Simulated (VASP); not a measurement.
# IrF (P4/nmm) in VASP: single point with PBE

Aim: the single point of IrF with PBE.

All numbers are computed with VASP 6.6.1; they aren't measurements. Logs are shortened: lines on timing, memory, paths and dates and some standing lists are left out, and cuts for length are marked.

### 1 The cell of the first run

The structure is tetragonal, space group P4/nmm (No. 129). The conventional cell has a = 2.864 Å, b = 2.864 Å, c = 7.104 Å, α = 90.00°, β = 90.00°, γ = 90.00°. Ir (site symmetry 4mm) has 5 F at 2.47 to 2.94 Å and 8 Ir at 2.53 to 2.86 Å within 3.3 Å. Within 3.5 Å of F (site symmetry 4mm) lie 5 Ir at 2.47 to 2.94 Å and 8 F at 2.86 to 3.41 Å.

The cell was generated, and may not be a known phase.

### 2 Single point, PBE, collinear spin

INCAR reads:

```
SYSTEM = IrF
  PREC = Accurate
  ENCUT = 700
  EDIFF = 1E-6
  ISMEAR = 0
  SIGMA = 0.1
  LREAL = .False.
  LASPH = .True.
  NELM = 200
  ALGO = Normal
  ISIF = 2
  LWAVE = .False.
  LCHARG = .False.
  ISPIN = 2
  MAGMOM = 1 1 0 0
  LORBIT = 11
  LMAXMIX = 4
  GGA = PE
  NBANDS = 36
  GGA_COMPAT = .False.
```

KPOINTS reads:

```
regular mesh
0
Gamma
  6 6 4
  0 0 0
```

POSCAR reads:

```
IrF
1.0
    2.8641997818      0.0000000000      0.0000000000
    0.0000000000      2.8641997818      0.0000000000
    0.0000000000      0.0000000000      7.1041184327
Ir F
2 2
Direct
    0.0000000000      0.5000000000      0.3927737482
    0.5000000000      0.0000000000      0.6072262518
    0.0000000000      0.5000000000      0.8067644723
    0.5000000000      0.0000000000      0.1932355277
```

Potentials or basis: VASP PAW PBE potentials, release 64 (Ir_sv_GW, F).

Run with:

```bash
$ cat potpaw_PBE.64/Ir_sv_GW/POTCAR potpaw_PBE.64/F/POTCAR > POTCAR
$ mpirun -np 1 vasp_std > vasp.out
```

OUTCAR:

```text
SYSTEM = IrF
   PREC = Accurate
   ENCUT = 700
   EDIFF = 1E-6
   ISMEAR = 0
   LREAL = .False.
   LASPH = .True.
   NELM = 200
   ISIF = 2
   ISPIN = 2
   LORBIT = 11
   GGA = PE

 ion  position               nearest neighbor table
   1  0.000  0.500  0.393-   4 2.47   4 2.47   4 2.47   4 2.47   2 2.53   2 2.53   2 2.53   2 2.53

   2  0.500  0.000  0.607-   3 2.47   3 2.47   3 2.47   3 2.47   1 2.53   1 2.53   1 2.53   1 2.53

   3  0.000  0.500  0.807-   2 2.47   2 2.47   2 2.47   2 2.47
   4  0.500  0.000  0.193-   1 2.47   1 2.47   1 2.47   1 2.47

  LATTYP: Found a simple tetragonal cell.
 ALAT       =     2.8641997818
 C/A-ratio  =     2.4803152622

  Lattice vectors:

 A1 = (   2.8641997818,   0.0000000000,   0.0000000000)
 A2 = (   0.0000000000,   2.8641997818,   0.0000000000)
 A3 = (   0.0000000000,   0.0000000000,   7.1041184327)

Analysis of symmetry for initial positions (statically):
=====================================================================
 Subroutine PRICEL returns:
 Original cell was already a primitive cell.

 Routine SETGRP: Setting up the symmetry group for a
 simple tetragonal supercell.

 Subroutine GETGRP returns: Found 16 space group operations
 (whereof  8 operations were pure point group operations)
 out of a pool of 16 trial point group operations.

The static configuration has the point symmetry D_2d.
 The point group associated with its full space group is D_4h.

Analysis of symmetry for dynamics (positions and initial velocities):
=====================================================================
 Subroutine PRICEL returns:
 Original cell was already a primitive cell.

 Routine SETGRP: Setting up the symmetry group for a
 simple tetragonal supercell.

 Subroutine GETGRP returns: Found 16 space group operations
 (whereof  8 operations were pure point group operations)
 out of a pool of 16 trial point group operations.

The dynamic configuration has the point symmetry D_2d.
 The point group associated with its full space group is D_4h.

Analysis of structural, dynamic, and magnetic symmetry:
=====================================================================
 Subroutine PRICEL returns:
 Original cell was already a primitive cell.

 Routine SETGRP: Setting up the symmetry group for a
 simple tetragonal supercell.

 Subroutine GETGRP returns: Found 16 space group operations
 (whereof  8 operations were pure point group operations)
 out of a pool of 16 trial point group operations.

The overall configuration has the point symmetry D_2d.
 The point group associated with its full space group is D_4h.

 Subroutine INISYM returns: Found 16 space group operations
 (whereof  8 operations are pure point group operations),
 and found     1 'primitive' translations

----------------------------------------------------------------------------------------

                                     Primitive cell

  volume of cell :      58.2796

  direct lattice vectors                    reciprocal lattice vectors
     2.864199782  0.000000000  0.000000000     0.349137657  0.000000000  0.000000000
     0.000000000  2.864199782  0.000000000     0.000000000  0.349137657  0.000000000
     0.000000000  0.000000000  7.104118433     0.000000000  0.000000000  0.140763419

  length of vectors
     2.864199782  2.864199782  7.104118433     0.349137657  0.349137657  0.140763419

  position of ions in fractional coordinates (direct lattice)
     0.000000000  0.500000000  0.392773748
     0.500000000  0.000000000  0.607226252
     0.000000000  0.500000000  0.806764472
     0.500000000  0.000000000  0.193235528

  ion indices of the primitive-cell ions
   primitive index   ion index
                 1           1
                 2           2
                 3           3
                 4           4

----------------------------------------------------------------------------------------

 KPOINTS: regular mesh

Automatic generation of k-mesh.
 Grid dimensions read from file:
[... 23 lines left out ...]
  0.166667  0.000000  0.000000      4.000000
  0.333333  0.000000  0.000000      4.000000
  0.500000  0.000000  0.000000      2.000000
  0.166667  0.166667  0.000000      4.000000
  0.333333  0.166667  0.000000      8.000000
[... 16 lines left out ...]
  0.333333  0.000000  0.500000      4.000000
  0.500000  0.000000  0.500000      2.000000
 [... further k-points ...]
   k-points           NKPTS =     30   k-points in BZ     NKDIM =     30   number of bands    NBANDS=     36
   number of dos      NEDOS =    301   number of ions     NIONS =      4
   total plane-waves  NPLWV =  50176
   dimension x,y,z NGX =    28 NGY =   28 NGZ =   64
   dimension x,y,z NGXF=    56 NGYF=   56 NGZF=  128
   ions per type =               2   2
   NGX,Y,Z   is equivalent  to a cutoff of  16.25, 16.25, 14.98 a.u.
   NGXF,Y,Z  is equivalent  to a cutoff of  32.50, 32.50, 29.95 a.u.
 SYSTEM =  IrF
   PREC   = accura    normal or accurate (medium, high low for compatibility)
   ISTART =      0    job   : 0-new  1-cont  2-samecut
   ICHARG =      2    charge: 1-file 2-atom 10-const
   ISPIN  =      2    spin polarized calculation?
   LNONCOLLINEAR =      F non collinear calculations
   LSORBIT =      F    spin-orbit coupling
   LASPH  =      T    aspherical Exc in radial PAW
   ENCUT  =  700.0 eV  51.45 Ry    7.17 a.u.   6.18  6.18 15.33*2*pi/ulx,y,z
   NELM   =    200;   NELMIN=  2; NELMDL= -5     # of ELM steps
   EDIFF  = 0.1E-05   stopping-criterion for ELM
   LREAL  =      F    real-space projection
   EDIFFG = 0.1E-04   stopping-criterion for IOM
   NSW    =      0    number of steps for IOM
   IBRION =     -1    ionic relax: 0-MD 1-quasi-New 2-CG
   NFREE  =      0    steps in history (QN), initial steepest desc. (CG)
   ISIF   =      2    stress and relaxation
   ISYM   =      2    0-nonsym 1-usesym 2-fastsym
   POTIM  = 0.5000    time-step for ionic-motion
   TEBEG  =    0.0;   TEEND  =   0.0 temperature during run
   PSTRESS=    0.0 pullay stress
   NELECT =      48.0000    total number of electrons
   NUPDOWN=      -1.0000    fix difference up-down
   EMIN   =  10.00;   EMAX   =-10.00  energy-range for DOS
   EFERMI =   0.00;   METHOD = LEGACY
   ISMEAR =     0;   SIGMA  =   0.10  broadening in eV -4-tet -1-fermi 0-gaus
   EFERMI_NEDOS =   21; number of points for ismear=-14 and -15
   IALGO  =     38    algorithm
   IMIX   =      4    mixing-type and parameters
     AMIX     =   0.40;   BMIX     =  1.00
     AMIX_MAG =   1.60;   BMIX_MAG =  1.00
  volume/ion in A,a.u.               =      14.57        98.32
  Fermi-wavevector in a.u.,A,eV,Ry     =   1.534557  2.899892 32.039879  2.354865
  Thomas-Fermi vector in A             =   2.641468
   LORBIT       =     11    0 simple, 1 ext, 2 COOP (PROOUT), +10 PAW based schemes
   GGA     = PE    functional components
   LHFCALC =     F    Hartree Fock is set to
   AEXX    =    0.0000 exact exchange contribution
   IVDW    =     0    specifies the selected vdW correction
   LEPSILON=     F    determine dielectric tensor
   LRPA    =     F    only Hartree local field effects (RPA)
 spin polarized calculation
 Gauss-broadening in eV      SIGMA  =   0.10
  energy-cutoff  :      700.00
  volume of cell :       58.28
 maximum number of plane-waves:      2479
 NGX is ok and might be reduce to    28

 number of electron      48.0000001 magnetization      -0.0040336

 number of electron      48.0000001 magnetization       0.0010763

 Free energy of the ion-electron system (eV)
  ---------------------------------------------------
  ext. energy  EPLUGINS =         0.00000000
  ---------------------------------------------------
  free energy    TOTEN  =       -23.53005933 eV

  energy without entropy =      -23.51894716  energy(sigma->0) =      -23.52450324

 E-fermi :   5.2675     XC(G=0): -11.1814

 val. band max:        5.2360668348   @ k =   0.1667   0.0000   0.0000
 cond. band min:       5.2849982249   @ k =   0.3333   0.0000   0.0000
 fundamental gap:      0.0489313901
 Fermi energy:         5.2675288869

 spin component 1

 k-point     1 :       0.0000    0.0000    0.0000
  band No.  band energies     occupation
      1     -87.9517      1.00000
      2     -87.8430      1.00000
      3     -44.8842      1.00000
      4     -44.8195      1.00000
      5     -44.8195      1.00000
      6     -44.4183      1.00000
[... 925 lines left out ...]
     35      23.5993      0.00000
     36      23.5993      0.00000

 [... further k-points ...]

 spin component 2

 k-point     1 :       0.0000    0.0000    0.0000
  band No.  band energies     occupation
      1     -87.9515      1.00000
      2     -87.8429      1.00000
      3     -44.8840      1.00000
      4     -44.8193      1.00000
      5     -44.8193      1.00000
      6     -44.4181      1.00000
[... 925 lines left out ...]
     35      23.5996      0.00000
     36      23.5996      0.00000

 [... further k-points ...]

------------------------ aborting loop because EDIFF is reached ----------------------------------------

  FORCE on cell =-STRESS in cart. coord.  units (eV):
  Direction    XX          YY          ZZ          XY          YZ          ZX
  --------------------------------------------------------------------------------------
  -------------------------------------------------------------------------------------
  Total       -0.1386000     -0.1386000     -0.1565275      0.0000000      0.0000000      0.0000000
  in kB       -3.8102816     -3.8102816     -4.3031294      0.0000000      0.0000000      0.0000000
  external PRESSURE =      -3.9745642 kB  Pullay stress =       0.0000000 kB

 VOLUME and BASIS-vectors are now :
 -----------------------------------------------------------------------------
  energy-cutoff  :      700.00
  volume of cell :       58.28
      direct lattice vectors                 reciprocal lattice vectors
     2.864199782  0.000000000  0.000000000     0.349137657  0.000000000  0.000000000
     0.000000000  2.864199782  0.000000000     0.000000000  0.349137657  0.000000000
     0.000000000  0.000000000  7.104118433     0.000000000  0.000000000  0.140763419

 POSITION                                       TOTAL-FORCE (eV/Angst)
 -----------------------------------------------------------------------------------
      0.00000      1.43210      2.79031        -0.000000      0.000000     -0.007870
      1.43210      0.00000      4.31381         0.000000      0.000000      0.007870
      0.00000      1.43210      5.73135         0.000000      0.000000     -0.007413
      1.43210      0.00000      1.37277         0.000000      0.000000      0.007413
 -----------------------------------------------------------------------------------
    total drift:                                0.000000      0.000000     -0.000000

  FREE ENERGIE OF THE ION-ELECTRON SYSTEM (eV)
  ---------------------------------------------------
  free  energy   TOTEN  =       -23.5300593264 eV

  energy  without entropy=      -23.5189471612  energy(sigma->0) =      -23.52450324

 total charge

# of ion       s       p       d       f       tot
--------------------------------------------------
    1        3.677   6.067   6.321   0.025  16.090
    2        3.677   6.067   6.321   0.025  16.090
    3        1.747   4.241   0.000   0.000   5.988
    4        1.747   4.241   0.000   0.000   5.988
--------------------------------------------------
tot         10.847  20.616  12.642   0.051  44.156

 magnetization (x)

# of ion       s       p       d       f       tot
--------------------------------------------------
    1        0.000   0.000   0.000   0.000   0.000
    2        0.000   0.000   0.000   0.000   0.000
    3        0.000  -0.000   0.000   0.000  -0.000
    4        0.000  -0.000   0.000   0.000  -0.000
--------------------------------------------------
tot          0.000  -0.000   0.000   0.000   0.000
```

Wall time 5.8 min (1 thread of AMD EPYC 7R43 (Zen 3), shared host); peak memory 0.3 GiB.

Results:

| Quantity | Value |
| --- | --- |
| Free energy | -23.5301 eV |
| Pressure | -0.4 GPa |
| Largest force | 0.008 eV/Å |
| Band gap on the k mesh | zero (filled and empty bands overlap) |
| Net moment | 0.00 μB per cell |
| Valence electrons inside the program's atomic spheres | Ir 16.09; F 5.99 |

Forces on the atoms (eV/Å):
```
Ir   0.000  0.000 -0.008
Ir   0.000  0.000  0.008
F    0.000  0.000 -0.007
F    0.000  0.000  0.007
```

Caveat: the k points lie up to 0.37 Å⁻¹ apart; spin-orbit coupling is left out, which moves the levels of the heavy elements.

The gap in the log of VASP goes by the Fermi energy; the results here count the filled bands.